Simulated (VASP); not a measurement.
Set up this calculation in VASP 6.6.1, as the native input.

- Task: relaxation of cell and atoms
- Functional: LDA
- Potentials or basis: VASP PAW LDA potentials, release 64 (Os)
- Cutoff: 600 eV
- k mesh: 9 × 9 × 9
- Occupations: fermi-dirac, width 0.05 eV
- Spin: no spin polarisation
- Target pressure: 5 GPa
- Dipole correction: no
- Further INCAR settings: ALGO = Normal; EDIFF = 1e-07; IBRION = 2; EDIFFG = -0.01; NSW = 50; ISIF = 3

The structure of Os lies in POSCAR:

```
Os
1.0
    0.0000000000      1.9450000000      1.9450000000
    1.9450000000      0.0000000000      1.9450000000
    1.9450000000      1.9450000000      0.0000000000
Os
1
Direct
    0.0000000000      0.0000000000      0.0000000000
```

This isn't the form of Os at room conditions, which is hcp.

These files were run (other wordings do the same):

INCAR

```
PREC = Accurate
ENCUT = 600
EDIFF = 1E-7
ISMEAR = -1
SIGMA = 0.05
LREAL = F
LASPH = T
NELM = 120
ALGO = Normal
ISIF = 3
LWAVE = F
LCHARG = F
GGA = CA
IBRION = 2
NSW = 50
EDIFFG = -0.01
PSTRESS = 50.0
GGA_COMPAT = F
NELMIN = 4
```

KPOINTS

```
regular mesh
0
Gamma
  9 9 9
```

Potentials or basis: VASP PAW LDA potentials, release 64 (Os).

The run is started by

```console
$ cat potpaw_LDA.64/Os/POTCAR > POTCAR
$ mpirun -np 1 vasp_std > vasp.out
```

It gave:

```
Relaxed volume                                             : 13.63 Å³/atom
Relaxed cell                                               : a = 2.681 Å, b = 2.681 Å, c = 2.681 Å, α = 60.00°, β = 60.00°, γ = 60.00°
Space group after relaxing (to 0.1 Å)                      : Fm-3m (No. 225)
Energy change on relaxing (the run minimises the enthalpy) : -76.1 meV/atom
Ionic steps                                                : 5
Pressure after relaxing                                    : 5.0 GPa
Band gap on the k mesh                                     : zero (bands 4 and 5 overlap by 3.75 eV)
```

Caveat: the cell is relaxed towards a set pressure, so the run minimises the enthalpy, not the energy; spin-orbit coupling is left out, which moves the levels of the heavy elements.

It took 31 s on 1 thread of Intel Xeon 8259CL, on a shared host, peak memory 0.14 GiB.
